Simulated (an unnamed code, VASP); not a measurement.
## Two plane-wave programs on CuO

```
CELL_PARAMETERS angstrom
3.17550 0.00000 0.00000
0.00000 3.17550 0.00000
0.00000 0.00000 4.64953
ATOMIC_POSITIONS crystal
Cu 0.00000 0.00000 0.00000
Cu 0.50000 0.50000 0.00000
O 0.50000 0.00000 0.26700
O 0.00000 0.50000 0.73300
```

Alike in both runs: functional PBE; k mesh 8 × 8 × 6; occupations fermi-dirac, width 0.05 eV; no spin polarisation; Hubbard terms Cu d U = 4.0 eV.

|  | VASP | unnamed code |
| --- | --- | --- |
| version | VASP 6.6.1 | unnamed code |
| potentials or method | VASP PAW PBE potentials, release 64 (Cu_sv_GW, O) | unnamed-code PAW |
| plane-wave cutoff (eV) | 820 | 420 |
| valence electrons in the cell | 50 | 50 |
| task | single point | band structure |

|  | VASP | unnamed code | unnamed code less VASP |
| --- | --- | --- | --- |
| gap on the k mesh at the Fermi level (eV) | none | none | - |
| pressure (GPa) | 14.4 | 18.3 | +3.91 |
| traceless stress, the component that is largest in VASP (GPa) | -24.10 | -23.13 | +0.973 |
| rms of the force components (eV/Å) | 0.388 | 0.188 | -0.1997 |

The programs project onto different local orbitals, so the same U acts differently, and such runs can settle in different states. Atom by atom the forces differ by 0.200 eV/Å (rms over components). A gap of «none» marks a metal or a gap that the smearing closes.

Time and hardware:

|  | VASP | unnamed code |
| --- | --- | --- |
| wall time | not given | 7.9 s |
| run on | 1 core | 2 threads |
| processor | Intel Xeon 6975P-C (Granite Rapids) | AMD EPYC 7B13 (Zen 3) |
| launch command | `mpirun -np 1 vasp_std > vasp.out` | `dft run input.yaml --threads 2 --pin off --max-ram 5632MiB --backend cpu --events-out ev --progress --plain --runs-dir out` |

Each run was timed once on a shared host, so it is rough. A run may also have computed things that aren't shown. The unnamed code was a development build.
